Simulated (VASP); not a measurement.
# Ir (Im-3m) in VASP: further runs, part 2 of 2

VASP 6.6.1.

## Step 3: Single point, PBE, non-collinear spin, zero start, spin-orbit coupling

This run uses another cell than the first one, of 15.04 Å³/atom.

INCAR

```
  PREC = Accurate
  ENCUT = 500
  EDIFF = 1E-6
  ISMEAR = 0
  SIGMA = 0.05
  LREAL = False
  LASPH = True
  NELM = 200
  ALGO = Normal
  ISIF = 2
  LWAVE = False
  LCHARG = False
  LNONCOLLINEAR = True
  MAGMOM = 0 0 0
  LORBIT = 11
  LSORBIT = True
  GGA_COMPAT = False
  LORBMOM = True
  LMAXMIX = 4
  GGA = PE
  NBANDS = 20
```

KPOINTS

```
Automatic mesh
0
Gamma
  12 12 12
```

POSCAR

```
Ir
1.0
   -1.5549320501      1.5549320501      1.5549320501
    1.5549320501     -1.5549320501      1.5549320501
    1.5549320501      1.5549320501     -1.5549320501
Ir
1
Direct
    0.0000000000      0.0000000000      0.0000000000
```

Potentials or basis: VASP PAW PBE potentials, release 64 (Ir).

Run with:

```bash
> cat potpaw_PBE.64/Ir/POTCAR > POTCAR
> mpirun -np 1 vasp_ncl > vasp.out
```

OUTCAR:

```text
PREC = Accurate
   ENCUT = 500
   EDIFF = 1E-6
   ISMEAR = 0
   LREAL = False
   LASPH = True
   NELM = 200
   ISIF = 2
   LNONCOLLINEAR = True
   LORBIT = 11
   LSORBIT = True
   GGA = PE

 ion  position               nearest neighbor table
   1  0.000  0.000  0.000-

  LATTYP: Found a body centered cubic cell.
 ALAT       =     3.1098641002

  Lattice vectors:

 A1 = (  -1.5549320501,   1.5549320501,   1.5549320501)
 A2 = (   1.5549320501,  -1.5549320501,   1.5549320501)
 A3 = (   1.5549320501,   1.5549320501,  -1.5549320501)

Analysis of symmetry for initial positions (statically):
=====================================================================
 Subroutine PRICEL returns:
 Original cell was already a primitive cell.

 Routine SETGRP: Setting up the symmetry group for a
 body centered cubic supercell.

 Subroutine GETGRP returns: Found 48 space group operations
 (whereof 48 operations were pure point group operations)
 out of a pool of 48 trial point group operations.

The static configuration has the point symmetry O_h .

Analysis of symmetry for dynamics (positions and initial velocities):
=====================================================================
 Subroutine PRICEL returns:
 Original cell was already a primitive cell.

 Routine SETGRP: Setting up the symmetry group for a
 body centered cubic supercell.

 Subroutine GETGRP returns: Found 48 space group operations
 (whereof 48 operations were pure point group operations)
 out of a pool of 48 trial point group operations.

The dynamic configuration has the point symmetry O_h .

Analysis of structural, dynamic, and magnetic symmetry:
=====================================================================
 Subroutine PRICEL returns:
 Original cell was already a primitive cell.

 Routine SETGRP: Setting up the symmetry group for a
 body centered cubic supercell.

 Subroutine GETGRP returns: Found 48 space group operations
 (whereof 48 operations were pure point group operations)
 out of a pool of 48 trial point group operations.

The overall configuration has the point symmetry O_h .

 Subroutine INISYM returns: Found 48 space group operations
 (whereof 48 operations are pure point group operations),
 and found     1 'primitive' translations

----------------------------------------------------------------------------------------

                                     Primitive cell

  volume of cell :      15.0381

  direct lattice vectors                    reciprocal lattice vectors
    -1.554932050  1.554932050  1.554932050     0.000000000  0.321557460  0.321557460
     1.554932050 -1.554932050  1.554932050     0.321557460  0.000000000  0.321557460
     1.554932050  1.554932050 -1.554932050     0.321557460  0.321557460  0.000000000

  length of vectors
     2.693221313  2.693221313  2.693221313     0.454750921  0.454750921  0.454750921

  position of ions in fractional coordinates (direct lattice)
     0.000000000  0.000000000  0.000000000

  ion indices of the primitive-cell ions
[... 93 lines left out ...]
     AMIX     =   0.40;   BMIX     =  1.00
     AMIX_MAG =   1.60;   BMIX_MAG =  1.00
  volume/ion in A,a.u.               =      15.04       101.48
  Fermi-wavevector in a.u.,A,eV,Ry     =   1.379614  2.607092 25.896441  1.903335
  Thomas-Fermi vector in A             =   2.504567
   LORBIT       =     11    0 simple, 1 ext, 2 COOP (PROOUT), +10 PAW based schemes
   GGA     = PE    functional components
   LHFCALC =     F    Hartree Fock is set to
   AEXX    =    0.0000 exact exchange contribution
   IVDW    =     0    specifies the selected vdW correction
   LEPSILON=     F    determine dielectric tensor
   LRPA    =     F    only Hartree local field effects (RPA)
 Gauss-broadening in eV      SIGMA  =   0.05
  energy-cutoff  :      500.00
  volume of cell :       15.04
 maximum number of plane-waves:       788
   NGX =  9   NGY =  9   NGZ =  9

 number of electron       9.0000002 magnetization       0.0000000      0.0000000     -0.0000000

 number of electron       9.0000002 magnetization      -0.0000000     -0.0000000      0.0000000

 number of electron       9.0000002 magnetization      -0.0000000     -0.0000000     -0.0000000

 number of electron       9.0000002 magnetization       0.0000000      0.0000000      0.0000000

 Free energy of the ion-electron system (eV)
  ---------------------------------------------------
  ext. energy  EPLUGINS =         0.00000000
  ---------------------------------------------------
  free energy    TOTEN  =        -8.65360328 eV

  energy without entropy =       -8.65115954  energy(sigma->0) =       -8.65238141

 E-fermi :   9.2776     XC(G=0): -13.6084

 val. band max:        9.2693377572   @ k =   0.4167   0.0833   0.0833
 cond. band min:       9.2790188949   @ k =   0.2500   0.2500   0.0000
 fundamental gap:      0.0096811378
 Fermi energy:         9.2775724479

 k-point     1 :       0.0000    0.0000    0.0000
  band No.  band energies     occupation
      1      -1.0809      1.00000
      2      -1.0809      1.00000
      3       5.4093      1.00000
      4       5.4093      1.00000
      5       5.4093      1.00000
      6       5.4093      1.00000
[... 541 lines left out ...]
     19      33.9750      0.00000
     20      33.9927      0.00000

 [... further k-points ...]
[... 5 lines left out ...]
  --------------------------------------------------------------------------------------
  -------------------------------------------------------------------------------------
  Total        0.2110174      0.2110174      0.2110174      0.0000000      0.0000000      0.0000000
  in kB       22.4819859     22.4819859     22.4819859      0.0000000      0.0000000      0.0000000
  external PRESSURE =      22.4819859 kB  Pullay stress =       0.0000000 kB

 VOLUME and BASIS-vectors are now :
 -----------------------------------------------------------------------------
  energy-cutoff  :      500.00
  volume of cell :       15.04
      direct lattice vectors                 reciprocal lattice vectors
    -1.554932050  1.554932050  1.554932050     0.000000000  0.321557460  0.321557460
     1.554932050 -1.554932050  1.554932050     0.321557460  0.000000000  0.321557460
     1.554932050  1.554932050 -1.554932050     0.321557460  0.321557460  0.000000000

 POSITION                                       TOTAL-FORCE (eV/Angst)
 -----------------------------------------------------------------------------------
      0.00000      0.00000      0.00000        -0.000000     -0.000000     -0.000000
 -----------------------------------------------------------------------------------
    total drift:                                0.000000      0.000000      0.000000

  FREE ENERGIE OF THE ION-ELECTRON SYSTEM (eV)
  ---------------------------------------------------
  free  energy   TOTEN  =        -8.6536032822 eV

  energy  without entropy=       -8.6511595430  energy(sigma->0) =       -8.65238141

 orbital moment (x)

 # of ion     p       d       tot
 ----------------------------------------
  1        -0.000   0.000   0.000
 ----------------------------------------
           -0.000   0.000   0.000

 orbital moment (y)

 # of ion     p       d       tot
 ----------------------------------------
  1         0.000   0.000   0.000
 ----------------------------------------
            0.000   0.000   0.000

 orbital moment (z)

 # of ion     p       d       tot
 ----------------------------------------
  1         0.000   0.000   0.000
 ----------------------------------------
            0.000   0.000   0.000

 Spin-Orbit-Coupling matrix elements

 Ion:    1  E_soc:     -0.8777045
 l=   1
     0.0000000    -0.0352443    -0.0352443
    -0.0352443     0.0000000    -0.0352443
    -0.0352443    -0.0352443     0.0000000
 l=   2
     0.0000000    -0.0109211     0.0000000    -0.0109211    -0.1001186
    -0.0109211     0.0000000    -0.0750890    -0.0109211    -0.0250297
     0.0000000    -0.0750890     0.0000000    -0.0750890     0.0000000
    -0.0109211    -0.0109211    -0.0750890     0.0000000    -0.0250297
    -0.1001186    -0.0250297     0.0000000    -0.0250297     0.0000000
 l=   3
     0.0000000     0.0000000     0.0000000     0.0000000     0.0000000     0.0000000     0.0000000
     0.0000000     0.0000000     0.0000000     0.0000000     0.0000000     0.0000000     0.0000000
     0.0000000     0.0000000     0.0000000     0.0000000     0.0000000     0.0000000     0.0000000
     0.0000000     0.0000000     0.0000000     0.0000000     0.0000000     0.0000000     0.0000000
     0.0000000     0.0000000     0.0000000     0.0000000     0.0000000     0.0000000     0.0000000
     0.0000000     0.0000000     0.0000000     0.0000000     0.0000000     0.0000000     0.0000000
     0.0000000     0.0000000     0.0000000     0.0000000     0.0000000     0.0000000     0.0000000

 total charge

# of ion       s       p       d       tot
------------------------------------------
    1        0.636   0.637   6.956   8.228

 magnetization (x)

# of ion       s       p       d       tot
------------------------------------------
    1       -0.000   0.000  -0.000  -0.000

 magnetization (y)

# of ion       s       p       d       tot
------------------------------------------
    1        0.000   0.000   0.000   0.000

 magnetization (z)

# of ion       s       p       d       tot
------------------------------------------
    1        0.000   0.000  -0.000   0.000
```

stdout:

```text
POSCAR found type information on POSCAR Ir
 POSCAR found :  1 types and       1 ions
 scaLAPACK will be used
 LDA part: xc-table for (Slater+PW92), standard interpolation
 POSCAR, INCAR and KPOINTS ok, starting setup
 FFT: planning ... GRIDC
 FFT: planning ... GRID_SOFT
 FFT: planning ... GRID
 WAVECAR not read
 entering main loop
```

Wall time 42 s (1 thread of Intel Xeon 8481C, shared host); peak memory 0.18 GiB.

What came out:

```
Free energy                                           : -8.6536 eV
Pressure                                              : 2.2 GPa
Net moment                                            : 0.00 μB per cell
Valence electrons inside the program's atomic spheres : Ir 8.23
```

Moments on the atoms (μB; x, y, z):
```
Ir  0.00 0.00 0.00
```

## Step 4: Single point, PBE (15.04 Å³/atom)

This run uses another cell than the first one, of 15.04 Å³/atom.

INCAR

```
PREC = Accurate
ENCUT = 500
EDIFF = 1E-6
ISMEAR = 0
SIGMA = 0.05
LREAL = False
LASPH = True
NELM = 120
ALGO = Normal
ISIF = 2
LWAVE = False
LCHARG = True
GGA = PE
LELF = True
LVHAR = True
NBANDS = 10
GGA_COMPAT = False
```

KPOINTS

```
Automatic mesh
0
Gamma
  16 16 16
```

POSCAR is that of step 3.

Run with:

```bash
> cat potpaw_PBE.64/Ir/POTCAR > POTCAR
> mpirun -np 1 vasp_std > vasp.out
```

Wall time 12 s (1 thread of Intel Xeon 8481C, shared host); peak memory 0.14 GiB.

It converged, with:

```yaml
Free_energy: -8.2115 eV
Pressure: 0.4 GPa
Band_gap_on_the_k_mesh: zero (an odd number of electrons rules out a gap without spin polarisation)
```

Levels at points of the mesh, in eV from the Fermi level:
| k point | band 2 | band 3 | band 4 | band 5 | band 6 | band 7 |
| --- | --- | --- | --- | --- | --- | --- |
| (0.00, 0.00, 0.00) | -3.39 | -3.39 | -3.39 | -0.49 | -0.49 | 16.95 |
| (0.50, 0.00, 0.00) | -5.13 | -0.66 | -0.03 | 0.01 | 2.14 | 7.63 |
| (0.50, 0.50, 0.50) | -6.65 | 1.48 | 1.48 | 1.48 | 7.82 | 7.82 |

Caveat: spin-orbit coupling is left out, which moves the levels of the heavy elements.

## Step 5: Summary

```tsv
spin	cell	k mesh	gap on the mesh (eV)	pressure (GPa)
off	a = 2.639 Å, angles 109.5°, 1 atom	16 × 16 × 16	none	22.4
non-collinear, zero start, SOC	a = 2.693 Å, angles 109.5°, 1 atom	12 × 12 × 12	-	2.2
off	a = 2.693 Å, angles 109.5°, 1 atom	16 × 16 × 16	none	0.4
```

Alike in all rows: task single point; level PBE; potentials or basis VASP PAW PBE potentials, release 64 (Ir); cutoff (eV) 500; smearing gaussian 0.05 eV.

Caveats: spin-orbit coupling is left out, which moves the levels of the heavy elements (at least some runs); the cell stands under pressure (at least some runs).

Absolute energies hang on the potentials; compare differences alone.
